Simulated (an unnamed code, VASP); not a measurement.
# MgS in VASP and in the unnamed code

INCAR

```
SYSTEM = MgS
ALGO     = Normal         ! electronic algorithm
EDIFF    = 1E-6           ! SCF threshold, eV
ENCUT    = 600            ! plane-wave cutoff, eV
GGA      = PE             ! functional
GGA_COMPAT= .FALSE.      
ISIF     = 2              ! what is computed and relaxed
ISMEAR   = 0              ! smearing method
LASPH    = .TRUE.         ! aspherical terms in the spheres
LCHARG   = .FALSE.        ! write CHGCAR
LREAL    = .FALSE.        ! projectors in reciprocal space
LWAVE    = .FALSE.        ! write WAVECAR
NBANDS   = 11             ! bands
NELM     = 120            ! most SCF steps
PREC     = Accurate       ! precision mode
SIGMA    = 0.05           ! smearing width, eV
```

KPOINTS

```
k-points
0
G
  8 8 8
  0 0 0
```

Contents of POSCAR:

```
MgS
1.0
    0.0000000000      2.6016500000      2.6666912500
    2.6016500000      0.0000000000      2.6666912500
    2.6016500000      2.6016500000      0.0000000000
Mg S
1 1
Direct
    0.0000000000      0.0000000000      0.0000000000
    0.5000000000      0.5000000000      0.5000000000
```

Input for the unnamed code:

```yaml
crystal:
  lattice:
    - [0.0, 2.60165, 2.66669125]
    - [2.60165, 0.0, 2.66669125]
    - [2.60165, 2.60165, 0.0]
  atoms:
    - { symbol: Mg, position: [0.0, 0.0, 0.0] }
    - { symbol: S, position: [0.5, 0.5, 0.5] }
basis:
  ecutwfc: 420
kpoints:
  mp_grid: { grid: [8, 8, 8] }
hamiltonian:
  xc: pbe
scf:
  occupations: { method: gaussian, width: 0.05 }
output:
  forces: true
  stress: true
  eigenvalues: true
```

Change from the starting cell: strain +0.000 along x and y, +0.025 along z, atoms carried along.

Alike in both runs: task single point; functional PBE; k mesh 8 × 8 × 8; occupations gaussian, width 0.05 eV; no spin polarisation.

|  | VASP | unnamed code |
| --- | --- | --- |
| version | VASP 6.6.1 | unnamed code |
| potentials or method | VASP PAW PBE potentials, release 64 (Mg, S) | scalar-relativistic, plane waves, PAW |
| plane-wave cutoff (eV) | 600 | 420 |
| valence electrons in the cell | 8 | 16 |

VASP gave:

```
gap on the k mesh at the Fermi level (eV)                     : 2.62
least direct gap on the mesh (eV)                             : 3.45
pressure (GPa)                                                : -0.9
traceless stress, the component that is largest in VASP (GPa) : -1.45
```

Problem. What did the unnamed code give for the same quantities?

Solution. gap on the k mesh at the Fermi level (eV): 2.63; least direct gap on the mesh (eV): 3.46; pressure (GPa): -0.6; traceless stress, the component that is largest in VASP (GPa): -1.46.

The functional is the same, so the differences come from potentials, cutoffs and numerics. VASP's potentials hold 8 valence electrons a cell and the unnamed code's 16, so a difference there can come from the potentials and not from the codes.

Time and hardware:

- unnamed code: 0.81 s of wall time on 1 thread of a virtual AMD Turin (Zen 5), started by `dft run input.yaml --threads 1 --pin off --max-ram 2560MiB --backend cpu --events-out ev --progress --plain --runs-dir out`.

Each run was timed once on a host shared with other jobs, which can slow it. A time includes anything else that the run computed. The unnamed code was a development build.
